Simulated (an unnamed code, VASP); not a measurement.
**One calculation of BaF2, two programs**

INCAR

```
SYSTEM = BaF2
PREC = Accurate ; ENCUT = 520
EDIFF = 1E-8 ; ISMEAR = -1
SIGMA = 0.02 ; LREAL = .FALSE.
LASPH = .TRUE. ; NELM = 200
ALGO = Normal ; ISIF = 2
LWAVE = .FALSE. ; LCHARG = .FALSE.
MAGMOM = 0 0 0 0 0 0 0 0 0 ; LORBIT = 11
LSORBIT = .TRUE. ; GGA_COMPAT = .FALSE.
LORBMOM = .TRUE. ; GGA = PE
LEFG = .TRUE. ; NBANDS = 37
```

Contents of KPOINTS:

```
Automatic mesh
0
G
  7 7 7
  0 0 0
```

POSCAR

```
BaF2
1.0
    0.0000000000      3.1230132130      3.1230132130
    3.1230132130      0.0000000000      3.1230132130
    3.1230132130      3.1230132130      0.0000000000
Ba F
1 2
Direct
    0.0000000000      0.0000000000      0.0000000000
    0.2500000000      0.2500000000      0.2500000000
    0.7500000000      0.7500000000      0.7500000000
```

Input for the unnamed code:

```yaml
crystal:
  lattice:
    - [0.0, 3.123013213, 3.123013213]
    - [3.123013213, 0.0, 3.123013213]
    - [3.123013213, 3.123013213, 0.0]
  atoms:
    - { symbol: Ba, position: [0.0, 0.0, 0.0] }
    - { symbol: F, position: [0.25, 0.25, 0.25] }
    - { symbol: F, position: [0.75, 0.75, 0.75] }
kpoints:
  mp_grid: { grid: [7, 7, 7] }
scf:
  occupations: { method: fermi_dirac, width: 0.02 }
hamiltonian:
  xc: pbe
  pseudopotentials: { kind: paw_fr }
output:
  forces: true
  stress: true
  eigenvalues: true
  efg: { contact_densities: true }
  populations: true
magnetization:
  noncollinear: true
  spin_orbit: true
```

Alike in both runs: task electric field gradients; functional PBE; k mesh 7 × 7 × 7; occupations fermi-dirac, width 0.02 eV; non-collinear spin, spin-orbit coupling.

|  | VASP | unnamed code |
| --- | --- | --- |
| version | VASP 6.6.1 | unnamed code |
| potentials or method | VASP PAW PBE potentials, release 64 (Ba_sv, F) | PAW with the unnamed code's default frozen-core files, scalar-relativistic |
| plane-wave cutoff (eV) | 520 | 420 |
| valence electrons in the cell | 24 | 24 |

|  | VASP | unnamed code | unnamed code less VASP |
| --- | --- | --- | --- |
| pressure (GPa) | 1.0 | 0.0 | -0.98 |

The functional is the same, so the differences come from potentials, cutoffs and numerics.

Time and hardware:

|  | unnamed code | VASP |
| --- | --- | --- |
| wall time | 15 s | not given |
| run on | 1 thread | 1 core |
| processor | Intel Xeon Platinum 8259CL (Skylake/Cascade Lake) | Intel Xeon Platinum 8259CL (Skylake/Cascade Lake) |
| launch command | `dft run input.yaml --threads 1 --pin off --max-ram 3072MiB --backend cpu --events-out ev --progress --plain --runs-dir out` | `mpirun -np 1 vasp_ncl > vasp.out` |

Each time is that of a single run on a shared host, so it is rough. A run may also have computed things that aren't shown. The unnamed code was a development build. These times show the scale of the cost.
